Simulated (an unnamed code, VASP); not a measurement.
InSe in VASP and in the unnamed code

File INCAR:

```
SYSTEM = InSe
PREC     = Accurate       ! precision mode
ENCUT    = 520            ! plane-wave cutoff, eV
EDIFF    = 1E-8           ! SCF threshold, eV
ISMEAR   = -1             ! smearing method
SIGMA    = 0.01           ! smearing width, eV
LREAL    = .False.        ! projectors in reciprocal space
LASPH    = .True.         ! aspherical terms in the spheres
NELM     = 80             ! most SCF steps
ALGO     = Normal         ! electronic algorithm
ISIF     = 2              ! what is computed and relaxed
LWAVE    = .False.        ! write WAVECAR
LCHARG   = .False.        ! write CHGCAR
GGA      = PE             ! functional
LEFG     = .True.       
NBANDS   = 27             ! bands
```

The input KPOINTS:

```
regular mesh
0
Gamma
  7 7 7
  0 0 0
```

POSCAR

```
InSe
1.0
    1.9999996503      1.1547003365      8.3998367000
   -1.9999996503      1.1547003365      8.3998367000
    0.0000000000     -2.3094006730      8.3998367000
In Se
2 2
Direct
    0.0000000000      0.0000000000      0.0000000000
    0.1122000000      0.1122000000      0.1122000000
    0.6155000000      0.6155000000      0.6155000000
    0.8300000000      0.8300000000      0.8300000000
```

Input for the unnamed code:

```yaml
crystal:
  lattice:
    - [1.9999996503, 1.1547003365, 8.3998367]
    - [-1.9999996503, 1.1547003365, 8.3998367]
    - [0.0, -2.309400673, 8.3998367]
  atoms:
    - { symbol: In, position: [0.0, 0.0, 0.0] }
    - { symbol: In, position: [0.1122, 0.1122, 0.1122] }
    - { symbol: Se, position: [0.6155, 0.6155, 0.6155] }
    - { symbol: Se, position: [0.83, 0.83, 0.83] }
kpoints:
  mp_grid: { grid: [7, 7, 7] }
scf:
  occupations: { method: fermi_dirac, width: 0.01 }
hamiltonian:
  xc: pbe
  pseudopotentials: { kind: paw }
output:
  forces: true
  stress: true
  eigenvalues: true
  efg: { contact_densities: true }
  write_density: true
  write_potential: true
  elf: true
  volumetric_format: npy
```

Change from the starting cell: zz strain of +1 %, PAW files.

Alike in both runs: task electric field gradients; functional PBE; k mesh 7 × 7 × 7; occupations fermi-dirac, width 0.01 eV; no spin polarisation.

|  | VASP | unnamed code |
| --- | --- | --- |
| version | VASP 6.6.1 | unnamed code |
| potentials or method | VASP PAW PBE potentials, release 64 (In_d, Se) | PAW with the unnamed code's default frozen-core files, scalar-relativistic |
| plane-wave cutoff (eV) | 520 | 420 |
| valence electrons in the cell | 38 | 58 |

```tsv
	VASP	unnamed code	unnamed code less VASP
gap on the k mesh at the Fermi level (eV)	0.74	0.75	+0.010
pressure (GPa)	2.4	2.4	-0.04
traceless stress, the component that is largest in VASP (GPa)	-0.88	-0.87	+0.004
rms of the force components (eV/Å)	0.120	0.112	-0.0076
size of Vzz on the site where it differs most (V/Å²)	100.2	102.9	+2.74
```

Atom by atom the forces differ by 0.009 eV/Å (rms over components). The functional is the same, so the differences come from potentials, cutoffs and numerics. VASP's potentials hold 38 valence electrons a cell and the unnamed code's 58, so a difference there can come from the potentials and not from the codes.

Time and hardware:

- unnamed code: 27 s of wall time on 1 thread of an Arm Neoverse V1, started by `dft run input.yaml --threads 1 --pin off --max-ram 4096MiB --backend cpu --events-out ev --progress --plain --runs-dir out`.

Each run was timed once on a host shared with other jobs, which can slow it. A time includes anything else that the run computed. The unnamed code was a development build. These times show the scale of the cost.
